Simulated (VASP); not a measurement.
# Cr (Im-3m) in VASP: further runs

Cr is run at these levels: PBE; tasks: single point.

Program: VASP 6.6.1. These are calculated values, not measurements. Logs are shortened: lines on timing, memory, paths and dates and some standing lists are left out, and cuts for length are marked.

## Step 1: The cell of the first run

Symmetry: Im-3m, No. 229, cubic system. The conventional cell has a = 2.884 Å, b = 2.884 Å, c = 2.884 Å, α = 90.00°, β = 90.00°, γ = 90.00°. Within 3.3 Å of Cr (site symmetry m-3m) lie 14 Cr at 2.50 to 2.88 Å.

## Step 2: Single point, PBE, collinear spin, ferromagnetic start

INCAR reads:

```
SYSTEM = Cr
ALGO = Normal
EDIFF = 1E-6
ENCUT = 500
GGA = PE
GGA_COMPAT = .FALSE.
ISIF = 2
ISMEAR = -1
ISPIN = 2
LASPH = .TRUE.
LCHARG = .TRUE.
LELF = .TRUE.
LMAXMIX = 4
LORBIT = 11
LREAL = .FALSE.
LVHAR = .TRUE.
LWAVE = .FALSE.
MAGMOM = 1.74
NBANDS = 16
NELM = 200
NUPDOWN = 1.8
PREC = Accurate
SIGMA = 0.05
```

KPOINTS reads:

```
k-points
0
G
  13 13 13
  0 0 0
```

POSCAR reads:

```
Cr
1.0
   -1.4419500000      1.4419500000      1.4419500000
    1.4419500000     -1.4419500000      1.4419500000
    1.4419500000      1.4419500000     -1.4419500000
Cr
1
Direct
    0.0000000000      0.0000000000      0.0000000000
```

Potentials or basis: VASP PAW PBE potentials, release 64 (Cr_pv).

Command:

```bash
> cat potpaw_PBE.64/Cr_pv/POTCAR > POTCAR
> mpirun -np 1 vasp_std > vasp.out
```

OUTCAR:

```text
SYSTEM = Cr
   EDIFF = 1E-6
   ENCUT = 500
   GGA = PE
   ISIF = 2
   ISMEAR = -1
   ISPIN = 2
   LASPH = .TRUE.
   LORBIT = 11
   LREAL = .FALSE.
   NELM = 200
   NUPDOWN = 1.8
   PREC = Accurate

 ion  position               nearest neighbor table
   1  0.000  0.000  0.000-

  LATTYP: Found a body centered cubic cell.
 ALAT       =     2.8839000000

  Lattice vectors:

 A1 = (  -1.4419500000,   1.4419500000,   1.4419500000)
 A2 = (   1.4419500000,  -1.4419500000,   1.4419500000)
 A3 = (   1.4419500000,   1.4419500000,  -1.4419500000)

Analysis of symmetry for initial positions (statically):
=====================================================================
 Subroutine PRICEL returns:
 Original cell was already a primitive cell.

 Routine SETGRP: Setting up the symmetry group for a
 body centered cubic supercell.

 Subroutine GETGRP returns: Found 48 space group operations
 (whereof 48 operations were pure point group operations)
 out of a pool of 48 trial point group operations.

The static configuration has the point symmetry O_h .

Analysis of symmetry for dynamics (positions and initial velocities):
=====================================================================
 Subroutine PRICEL returns:
 Original cell was already a primitive cell.

 Routine SETGRP: Setting up the symmetry group for a
 body centered cubic supercell.

 Subroutine GETGRP returns: Found 48 space group operations
 (whereof 48 operations were pure point group operations)
 out of a pool of 48 trial point group operations.

The dynamic configuration has the point symmetry O_h .

Analysis of structural, dynamic, and magnetic symmetry:
=====================================================================
 Subroutine PRICEL returns:
 Original cell was already a primitive cell.

 Routine SETGRP: Setting up the symmetry group for a
 body centered cubic supercell.

 Subroutine GETGRP returns: Found 48 space group operations
 (whereof 48 operations were pure point group operations)
 out of a pool of 48 trial point group operations.

The overall configuration has the point symmetry O_h .

 Subroutine INISYM returns: Found 48 space group operations
 (whereof 48 operations are pure point group operations),
 and found     1 'primitive' translations

----------------------------------------------------------------------------------------

                                     Primitive cell

  volume of cell :      11.9925

  direct lattice vectors                    reciprocal lattice vectors
    -1.441950000  1.441950000  1.441950000     0.000000000  0.346752661  0.346752661
     1.441950000 -1.441950000  1.441950000     0.346752661  0.000000000  0.346752661
     1.441950000  1.441950000 -1.441950000     0.346752661  0.346752661  0.000000000

  length of vectors
     2.497530662  2.497530662  2.497530662     0.490382316  0.490382316  0.490382316

  position of ions in fractional coordinates (direct lattice)
     0.000000000  0.000000000  0.000000000

  ion indices of the primitive-cell ions
   primitive index   ion index
                 1           1

----------------------------------------------------------------------------------------

 KPOINTS: k-points

Automatic generation of k-mesh.
 Grid dimensions read from file:
 generate k-points for:   13   13   13

 Generating k-lattice:

  Cartesian coordinates                     Fractional coordinates (reciprocal lattice)
     0.000000000  0.026673282  0.026673282     0.076923077  0.000000000  0.000000000
     0.026673282  0.000000000  0.026673282     0.000000000  0.076923077  0.000000000
     0.026673282  0.026673282  0.000000000     0.000000000  0.000000000  0.076923077

  Length of vectors
     0.037721717  0.037721717  0.037721717

  Shift w.r.t. Gamma in fractional coordinates (k-lattice)
     0.000000000  0.000000000  0.000000000

 Subroutine IBZKPT returns following result:
 ===========================================

 Found     84 irreducible k-points:

 Following reciprocal coordinates:
            Coordinates               Weight
  0.000000  0.000000  0.000000      1.000000
  0.076923  0.000000  0.000000     12.000000
  0.153846  0.000000  0.000000     12.000000
  0.230769  0.000000  0.000000     12.000000
  0.307692  0.000000  0.000000     12.000000
  0.384615  0.000000  0.000000     12.000000
[... 16 lines left out ...]
  0.153846  0.076923  0.076923     24.000000
  0.230769  0.076923  0.076923     24.000000
 [... further k-points ...]
   k-points           NKPTS =     84   k-points in BZ     NKDIM =     84   number of bands    NBANDS=     16
   number of dos      NEDOS =    301   number of ions     NIONS =      1
   total plane-waves  NPLWV =   5832
   dimension x,y,z NGX =    18 NGY =   18 NGZ =   18
   dimension x,y,z NGXF=    36 NGYF=   36 NGZF=   36
   ions per type =               1
   NGX,Y,Z   is equivalent  to a cutoff of  11.98, 11.98, 11.98 a.u.
   NGXF,Y,Z  is equivalent  to a cutoff of  23.96, 23.96, 23.96 a.u.
 SYSTEM =  Cr
   PREC   = accura    normal or accurate (medium, high low for compatibility)
   ISTART =      0    job   : 0-new  1-cont  2-samecut
   ICHARG =      2    charge: 1-file 2-atom 10-const
   ISPIN  =      2    spin polarized calculation?
   LNONCOLLINEAR =      F non collinear calculations
   LSORBIT =      F    spin-orbit coupling
   LASPH  =      T    aspherical Exc in radial PAW
   ENCUT  =  500.0 eV  36.75 Ry    6.06 a.u.   4.55  4.55  4.55*2*pi/ulx,y,z
   NELM   =    200;   NELMIN=  2; NELMDL= -5     # of ELM steps
   EDIFF  = 0.1E-05   stopping-criterion for ELM
   LREAL  =      F    real-space projection
   EDIFFG = 0.1E-04   stopping-criterion for IOM
   NSW    =      0    number of steps for IOM
   IBRION =     -1    ionic relax: 0-MD 1-quasi-New 2-CG
   NFREE  =      0    steps in history (QN), initial steepest desc. (CG)
   ISIF   =      2    stress and relaxation
   ISYM   =      2    0-nonsym 1-usesym 2-fastsym
   POTIM  = 0.5000    time-step for ionic-motion
   TEBEG  =    0.0;   TEEND  =   0.0 temperature during run
   PSTRESS=    0.0 pullay stress
   NELECT =      12.0000    total number of electrons
   NUPDOWN=       1.8000    fix difference up-down
   EMIN   =  10.00;   EMAX   =-10.00  energy-range for DOS
   EFERMI =   0.00;   METHOD = LEGACY
   ISMEAR =    -1;   SIGMA  =   0.05  broadening in eV -4-tet -1-fermi 0-gaus
   EFERMI_NEDOS =   21; number of points for ismear=-14 and -15
   IALGO  =     38    algorithm
   IMIX   =      4    mixing-type and parameters
     AMIX     =   0.40;   BMIX     =  1.00
     AMIX_MAG =   1.60;   BMIX_MAG =  1.00
  volume/ion in A,a.u.               =      11.99        80.93
  Fermi-wavevector in a.u.,A,eV,Ry     =   1.637439  3.094310 36.480015  2.681205
  Thomas-Fermi vector in A             =   2.728578
   LORBIT       =     11    0 simple, 1 ext, 2 COOP (PROOUT), +10 PAW based schemes
   GGA     = PE    functional components
   LHFCALC =     F    Hartree Fock is set to
   AEXX    =    0.0000 exact exchange contribution
   IVDW    =     0    specifies the selected vdW correction
   LEPSILON=     F    determine dielectric tensor
   LRPA    =     F    only Hartree local field effects (RPA)
 spin polarized calculation
  energy-cutoff  :      500.00
  volume of cell :       11.99
 maximum number of plane-waves:       321
   NGX =  9   NGY =  9   NGZ =  9

 number of electron      11.9999983 magnetization       1.7999780

 Free energy of the ion-electron system (eV)
  ---------------------------------------------------
  ext. energy  EPLUGINS =         0.00000000
  ---------------------------------------------------
  free energy    TOTEN  =        -8.64725220 eV

  energy without entropy =       -8.62824557  energy(sigma->0) =       -8.63774889

 E-fermi :   9.9155     XC(G=0): -13.3892

 val. band max:       11.2064576094   @ k =   0.4615   0.0769   0.0000
 cond. band min:       9.9368568463   @ k =   0.1538   0.1538   0.0000
 fundamental gap:     -1.2696007631
 Fermi energy:        11.2133010296

 spin component 1

 k-point     1 :       0.0000    0.0000    0.0000
  band No.  band energies     occupation
      1     -32.5924      1.00000
      2     -32.5924      1.00000
      3     -32.5924      1.00000
      4       2.3830      1.00000
      5       9.1852      1.00000
      6       9.1852      1.00000
[... 8 lines left out ...]
     15      39.3846      0.00000
     16      43.4152      0.00000

 k-point     2 :       0.0769    0.0000    0.0000
  band No.  band energies     occupation
      1     -32.6416      1.00000
      2     -32.6077      1.00000
      3     -32.5927      1.00000
      4       2.6342      1.00000
      5       9.0909      1.00000
      6       9.1691      1.00000
[... 8 lines left out ...]
     15      39.8320      0.00000
     16      41.0604      0.00000

 k-point     3 :       0.1538    0.0000    0.0000
  band No.  band energies     occupation
      1     -32.7763      1.00000
      2     -32.6497      1.00000
      3     -32.5933      1.00000
      4       3.3469      1.00000
      5       8.8371      1.00000
      6       9.0823      1.00000
[... 8 lines left out ...]
     15      38.3282      0.00000
     16      38.9802      0.00000
[... 362 lines left out ...]
 k-point    23 :       0.1538    0.0769    0.0769
  band No.  band energies     occupation
      1     -33.0260      1.00000
      2     -32.6892      1.00000
      3     -32.6312      1.00000
      4       4.7945      1.00000
      5       8.3723      1.00000
      6       8.4958      1.00000
[... 8 lines left out ...]
     15      40.6240      0.00000
     16      41.6038      0.00000

 k-point    24 :       0.2308    0.0769    0.0769
  band No.  band energies     occupation
      1     -33.1769      1.00000
      2     -32.7683      1.00000
      3     -32.6358      1.00000
      4       5.7760      1.00000
      5       8.0436      1.00000
      6       8.4914      1.00000
[... 8 lines left out ...]
     15      40.8635      0.00000
     16      41.7198      0.00000

 [... further k-points ...]

 spin component 2

 k-point     1 :       0.0000    0.0000    0.0000
  band No.  band energies     occupation
      1     -30.9477      1.00000
      2     -30.9477      1.00000
      3     -30.9477      1.00000
      4       3.1506      1.00000
      5      10.8107      0.00000
      6      10.8107      0.00000
[... 8 lines left out ...]
     15      39.9058      0.00000
     16      44.6767      0.00000

 k-point     2 :       0.0769    0.0000    0.0000
  band No.  band energies     occupation
      1     -30.9986      1.00000
      2     -30.9632      1.00000
      3     -30.9480      1.00000
      4       3.4029      1.00000
      5      10.7079      0.00000
      6      10.7849      0.00000
[... 8 lines left out ...]
     15      40.4325      0.00000
     16      42.2421      0.00000

 k-point     3 :       0.1538    0.0000    0.0000
  band No.  band energies     occupation
      1     -31.1380      1.00000
      2     -31.0061      1.00000
      3     -30.9489      1.00000
      4       4.1218      1.00000
      5      10.4322      0.00003
      6      10.6430      0.00000
[... 8 lines left out ...]
     15      39.5179      0.00000
     16      40.0111      0.00000
[... 362 lines left out ...]
 k-point    23 :       0.1538    0.0769    0.0769
  band No.  band energies     occupation
      1     -31.3956      1.00000
      2     -31.0471      1.00000
      3     -30.9881      1.00000
      4       5.6020      1.00000
      5       9.8969      0.59196
      6       9.9626      0.28060
[... 8 lines left out ...]
     15      41.3258      0.00000
     16      42.6610      0.00000

 k-point    24 :       0.2308    0.0769    0.0769
  band No.  band energies     occupation
      1     -31.5515      1.00000
      2     -31.1280      1.00000
      3     -30.9933      1.00000
      4       6.6788      1.00000
      5       9.5478      0.99936
      6       9.8043      0.90242
[... 8 lines left out ...]
     15      41.8723      0.00000
     16      42.4383      0.00000

 [... further k-points ...]

------------------------ aborting loop because EDIFF is reached ----------------------------------------

  FORCE on cell =-STRESS in cart. coord.  units (eV):
  Direction    XX          YY          ZZ          XY          YZ          ZX
  --------------------------------------------------------------------------------------
  -------------------------------------------------------------------------------------
  Total        1.0860564      1.0860564      1.0860564      0.0000000      0.0000000      0.0000000
  in kB      145.0949780    145.0949780    145.0949780      0.0000000      0.0000000      0.0000000
  external PRESSURE =     145.0949780 kB  Pullay stress =       0.0000000 kB

 VOLUME and BASIS-vectors are now :
 -----------------------------------------------------------------------------
  energy-cutoff  :      500.00
  volume of cell :       11.99
      direct lattice vectors                 reciprocal lattice vectors
    -1.441950000  1.441950000  1.441950000     0.000000000  0.346752661  0.346752661
     1.441950000 -1.441950000  1.441950000     0.346752661  0.000000000  0.346752661
     1.441950000  1.441950000 -1.441950000     0.346752661  0.346752661  0.000000000

 POSITION                                       TOTAL-FORCE (eV/Angst)
 -----------------------------------------------------------------------------------
      0.00000      0.00000      0.00000         0.000000     -0.000000      0.000000
 -----------------------------------------------------------------------------------
    total drift:                                0.000000      0.000000      0.000000

  FREE ENERGIE OF THE ION-ELECTRON SYSTEM (eV)
  ---------------------------------------------------
  free  energy   TOTEN  =        -8.6472521968 eV

  energy  without entropy=       -8.6282455741  energy(sigma->0) =       -8.63774889

 total charge

# of ion       s       p       d       tot
------------------------------------------
    1        0.424   6.354   4.226  11.004

 magnetization (x)

# of ion       s       p       d       tot
------------------------------------------
    1        0.007   0.078   1.591   1.676
```

Run time: 25 s. Hardware: 1 thread of Intel Xeon (Emerald Rapids), shared host; peak memory 0.14 GiB.

Results:

* Free energy: -8.6473 eV
* Pressure: 14.5 GPa
* Net moment: 1.80 μB per cell
* Site moments: Cr +1.68 μB
* Valence electrons inside the program's atomic spheres: Cr 11.00

Caveat: the cell stands under pressure; the total moment is fixed, so each spin has its own Fermi level and the state may be an excited one.

## Step 3: Single point, PBE, collinear spin, ferromagnetic start

INCAR reads:

```
SYSTEM = Cr
  PREC = Accurate
  ENCUT = 500
  EDIFF = 1E-6
  ISMEAR = -1
  SIGMA = 0.05
  LREAL = .FALSE.
  LASPH = .TRUE.
  NELM = 200
  ALGO = Normal
  ISIF = 2
  LWAVE = .FALSE.
  LCHARG = .FALSE.
  ISPIN = 2
  MAGMOM = 3.42
  LORBIT = 11
  NUPDOWN = 3.6
  LMAXMIX = 4
  GGA = PE
  NBANDS = 16
  GGA_COMPAT = .FALSE.
```

KPOINTS reads:

```
regular mesh
0
G
  13 13 13
  0 0 0
```

POSCAR is that of step 2.

Potentials or basis: VASP PAW PBE potentials, release 64 (Cr_pv).

Command:

```bash
> cat potpaw_PBE.64/Cr_pv/POTCAR > POTCAR
> mpirun -np 1 vasp_std > vasp.out
```

Run time: 23 s. Hardware: 1 thread of Intel Xeon (Emerald Rapids), shared host; peak memory 0.14 GiB.

Results (log left out):

```
Free energy                                           : -7.2755 eV
Pressure                                              : 67.5 GPa
Net moment                                            : 3.60 μB per cell
Site moments                                          : Cr +3.33 μB
Valence electrons inside the program's atomic spheres : Cr 11.06
```

Caveat: the cell stands under pressure; the total moment is fixed, so each spin has its own Fermi level and the state may be an excited one.
